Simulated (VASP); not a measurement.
# Cd3O2 (P-3m1) in VASP: further runs, part 2 of 2

VASP 6.6.1.

## 3. Single point, PBE

This run uses another cell than the first one, of 19.17 Å³/atom, 1.219 times its volume.

Contents of INCAR:

```
PREC = Accurate ; ENCUT = 600
EDIFF = 1E-6 ; ISMEAR = 0
SIGMA = 0.2 ; LREAL = F
LASPH = T ; NELM = 120
ALGO = Normal ; ISIF = 2
LWAVE = F ; LCHARG = F
GGA = PE ; NBANDS = 32
GGA_COMPAT = F
```

Contents of KPOINTS:

```
regular mesh
0
Gamma
  5 5 3
```

Contents of POSCAR:

```
Cd3O2
1.0
    3.7911817671     -0.0000000029      0.0000000000
   -1.8955908811      3.2832597221      0.0000000000
    0.0000000000      0.0000000000      7.6998501459
Cd O
3 2
Direct
    0.6666666667      0.3333333333      0.3364576100
    0.3333333333      0.6666666667      0.6635423900
    0.0000000000      0.0000000000      0.0000000000
    0.6666666667      0.3333333333      0.6538063568
    0.3333333333      0.6666666667      0.3461936432
```

Potentials or basis: VASP PAW PBE potentials, release 64 (Cd, O).

Launch:

```console
$ cat potpaw_PBE.64/Cd/POTCAR potpaw_PBE.64/O/POTCAR > POTCAR
$ mpirun -np 1 vasp_std > vasp.out
```

OUTCAR:

```text
PREC = Accurate
   ENCUT = 600
   EDIFF = 1E-6
   ISMEAR = 0
   LREAL = F
   LASPH = T
   NELM = 120
   ISIF = 2
   GGA = PE

 ion  position               nearest neighbor table
   1  0.667  0.333  0.336-   5 2.19   5 2.19   5 2.19   4 2.44   2 3.34   2 3.34   2 3.34   3 3.39
                             3 3.39   3 3.39
   2  0.333  0.667  0.664-   4 2.19   4 2.19   4 2.19   5 2.44   1 3.34   1 3.34   1 3.34   3 3.39
                             3 3.39   3 3.39
   3  0.000  0.000  0.000-   1 3.39   2 3.39   1 3.39   2 3.39   1 3.39   2 3.39
   4  0.667  0.333  0.654-   2 2.19   2 2.19   2 2.19   1 2.44
   5  0.333  0.667  0.346-   1 2.19   1 2.19   1 2.19   2 2.44

  LATTYP: Found a hexagonal cell.
 ALAT       =     3.7911817671
 C/A-ratio  =     2.0309894431

  Lattice vectors:

 A1 = (   3.7911817671,  -0.0000000029,   0.0000000000)
 A2 = (  -1.8955908811,   3.2832597221,   0.0000000000)
 A3 = (   0.0000000000,   0.0000000000,   7.6998501459)

Analysis of symmetry for initial positions (statically):
=====================================================================
[... 165 lines left out ...]

 E-fermi :   1.0024     XC(G=0):  -9.9291

 val. band max:        0.8985757066   @ k =   0.4000   0.2000   0.0000
 cond. band min:       1.6072061842   @ k =   0.2000   0.0000   0.3333
 fundamental gap:      0.7086304776
 Fermi energy:         1.0023986612

 k-point     1 :       0.0000    0.0000    0.0000
  band No.  band energies     occupation
      1     -16.5289      2.00000
      2     -16.2300      2.00000
      3      -7.1265      2.00000
      4      -7.1265      2.00000
      5      -7.0247      2.00000
      6      -6.9957      2.00000
[... 409 lines left out ...]
     31       8.6400      0.00000
     32      10.0036      0.00000

------------------------ aborting loop because EDIFF is reached ----------------------------------------

  FORCE on cell =-STRESS in cart. coord.  units (eV):
  Direction    XX          YY          ZZ          XY          YZ          ZX
  --------------------------------------------------------------------------------------
  -------------------------------------------------------------------------------------
  Total        0.4378412      0.4378412      0.2813000     -0.0000000      0.0000000     -0.0000000
  in kB        7.3192244      7.3192244      4.7023856     -0.0000000      0.0000000     -0.0000000
  external PRESSURE =       6.4469448 kB  Pullay stress =       0.0000000 kB

 VOLUME and BASIS-vectors are now :
 -----------------------------------------------------------------------------
  energy-cutoff  :      600.00
  volume of cell :       95.84
      direct lattice vectors                 reciprocal lattice vectors
     3.791181767 -0.000000003  0.000000000     0.263769996  0.152287678  0.000000000
    -1.895590881  3.283259722  0.000000000     0.000000000  0.304575357  0.000000000
     0.000000000  0.000000000  7.699850146     0.000000000  0.000000000  0.129872657

 POSITION                                       TOTAL-FORCE (eV/Angst)
 -----------------------------------------------------------------------------------
      1.89559      1.09442      2.59067         0.000000     -0.000000     -0.019757
      0.00000      2.18884      5.10918        -0.000000      0.000000      0.019757
      0.00000      0.00000      0.00000         0.000000      0.000000      0.000000
      1.89559      1.09442      5.03421        -0.000000      0.000000      0.011825
      0.00000      2.18884      2.66564         0.000000     -0.000000     -0.011825
 -----------------------------------------------------------------------------------
    total drift:                                0.000000      0.000000      0.000000

  FREE ENERGIE OF THE ION-ELECTRON SYSTEM (eV)
  ---------------------------------------------------
  free  energy   TOTEN  =       -15.3330503139 eV

  energy  without entropy=      -15.3214106307  energy(sigma->0) =      -15.32723047
```

OSZICAR:

```text
N       E                     dE             d eps       ncg     rms          rms(c)
DAV:   1     0.432709708692E+03    0.43271E+03   -0.27716E+04   768   0.166E+03
DAV:   2     0.555980705181E+01   -0.42715E+03   -0.40002E+03   856   0.414E+02
DAV:   3    -0.201204897970E+02   -0.25680E+02   -0.25440E+02   904   0.107E+02
DAV:   4    -0.203265035565E+02   -0.20601E+00   -0.20598E+00   808   0.967E+00
DAV:   5    -0.203275274063E+02   -0.10238E-02   -0.10238E-02   880   0.590E-01    0.162E+01
DAV:   6    -0.155995081887E+02    0.47280E+01   -0.18292E+01  1008   0.493E+01    0.118E+01
DAV:   7    -0.154063931409E+02    0.19312E+00   -0.30346E+00   768   0.132E+01    0.685E+00
DAV:   8    -0.153688378735E+02    0.37555E-01   -0.81169E-01   824   0.525E+00    0.147E+00
DAV:   9    -0.153322888157E+02    0.36549E-01   -0.95165E-02  1072   0.231E+00    0.284E-01
DAV:  10    -0.153330761115E+02   -0.78730E-03   -0.11943E-02   832   0.802E-01    0.170E-01
DAV:  11    -0.153329543941E+02    0.12172E-03   -0.81917E-04   848   0.238E-01    0.564E-02
DAV:  12    -0.153330390320E+02   -0.84638E-04   -0.16315E-04   816   0.875E-02    0.208E-02
DAV:  13    -0.153330478729E+02   -0.88408E-05   -0.15562E-05   816   0.312E-02    0.101E-02
DAV:  14    -0.153330500197E+02   -0.21469E-05   -0.51522E-06   800   0.156E-02    0.479E-03
DAV:  15    -0.153330503139E+02   -0.29413E-06   -0.61350E-07   568   0.512E-03
   1 F= -.15333050E+02 E0= -.15327230E+02  d E =-.116397E-01
```

stdout:

```text
POSCAR found type information on POSCAR CdO
 POSCAR found :  2 types and       5 ions
 scaLAPACK will be used
 LDA part: xc-table for (Slater+PW92), standard interpolation
 POSCAR, INCAR and KPOINTS ok, starting setup
 FFT: planning ... GRIDC
 FFT: planning ... GRID_SOFT
 FFT: planning ... GRID
 WAVECAR not read
 entering main loop
```

Wall time 24 s (1 thread of Intel Xeon 6975P-C (Granite Rapids), shared host); peak memory 0.23 GiB.

What came out:

| Property | Result |
| --- | --- |
| Free energy | -15.3331 eV |
| Pressure | 0.6 GPa |
| Largest force | 0.020 eV/Å |
| Band gap on the k mesh | zero (band 24 reaches 0.90 eV, above the bottom of band 25 at 0.52 eV) |

Forces on the atoms (eV/Å):
```
Cd   0.000  0.000 -0.020
Cd   0.000  0.000  0.020
Cd   0.000  0.000  0.000
O    0.000  0.000  0.012
O    0.000  0.000 -0.012
```

Caveat: the k points lie up to 0.38 Å⁻¹ apart.

## 4. Single point, PBE

This run uses another cell than the first one, of 16.48 Å³/atom, 1.049 times its volume.

INCAR, as its differences from that of step 3:

```diff
@@ -2,3 +2,3 @@
 EDIFF = 1E-6 ; ISMEAR = 0
-SIGMA = 0.2 ; LREAL = F
+SIGMA = 0.1 ; LREAL = F
 LASPH = T ; NELM = 120
```

Contents of KPOINTS:

```
regular mesh
0
Gamma
  6 6 2
```

Contents of POSCAR:

```
Cd3O2
1.0
    3.3424647150      0.0000000000      0.0000000000
   -1.6712323575      2.8946593544      0.0000000000
    0.0000000000      0.0000000000      8.5189497222
Cd O
3 2
Direct
    0.0000000000      0.0000000000      0.3416594819
    0.0000000000      0.0000000000      0.6583405181
    0.0000000000      0.0000000000      0.0000000000
    0.3333333333      0.6666666667      0.8311462158
    0.6666666667      0.3333333333      0.1688537842
```

Launch:

```console
$ cat potpaw_PBE.64/Cd/POTCAR potpaw_PBE.64/O/POTCAR > POTCAR
$ mpirun -np 1 vasp_std > vasp.out
```

It took 23 s on 1 thread of Intel Xeon 6975P-C (Granite Rapids), shared host; peak memory 0.22 GiB.

It converged, with:

* Free energy: -15.5980 eV
* Pressure: 0.0 GPa
* Largest force: 0.093 eV/Å
* Band gap on the k mesh: zero (band 24 reaches 2.38 eV, above the bottom of band 25 at 0.69 eV)

Forces on the atoms (eV/Å):
```
Cd   0.000  0.000 -0.093
Cd   0.000  0.000  0.093
Cd   0.000  0.000  0.000
O    0.000  0.000 -0.054
O    0.000  0.000  0.054
```

Stress tensor (GPa, compression positive):
```
-0.55  0.00  0.00
 0.00 -0.55  0.00
 0.00  0.00  1.14
```

Levels at points of the mesh, in eV from the Fermi level:
```
           k point  band 21  band 22  band 23  band 24  band 25  band 26  band 27  band 28
(0.00, 0.00, 0.00)    -1.81    -1.81    -1.29    -1.29     0.42     0.76     5.74     6.91
(0.50, 0.00, 0.00)    -2.47    -2.28    -1.51    -0.36     1.26     3.14     3.31     5.40
(0.00, 0.00, 0.50)    -1.79    -1.79    -1.70    -1.30    -1.30     2.74     3.67     9.85
(0.50, 0.00, 0.50)    -2.40    -2.35    -1.57    -0.56     1.13     3.50     4.13     4.64
```

Caveat: the k points lie up to 0.37 Å⁻¹ apart.

## 5. Summary

```tsv
cell	k mesh	smearing	gap on the mesh (eV)	pressure (GPa)	largest force (eV/Å)
a = 3.377, b = 3.377, c = 7.957 Å, angles 90.0, 90.0, 120.0°, 5 atoms	6 × 6 × 2	gaussian 0.1 eV	none	0.1	0.11
a = 3.791, b = 3.791, c = 7.700 Å, angles 90.0, 90.0, 120.0°, 5 atoms	5 × 5 × 3	gaussian 0.2 eV	none	0.6	0.02
a = 3.342, b = 3.342, c = 8.519 Å, angles 90.0, 90.0, 120.0°, 5 atoms	6 × 6 × 2	gaussian 0.1 eV	none	0.0	0.09
```

Alike in all rows: task single point; level PBE; potentials or basis VASP PAW PBE potentials, release 64 (Cd, O); no spin polarisation; cutoff (eV) 600.

Caveats: all runs use coarse meshes.

Absolute energies hang on the potentials; compare differences alone.
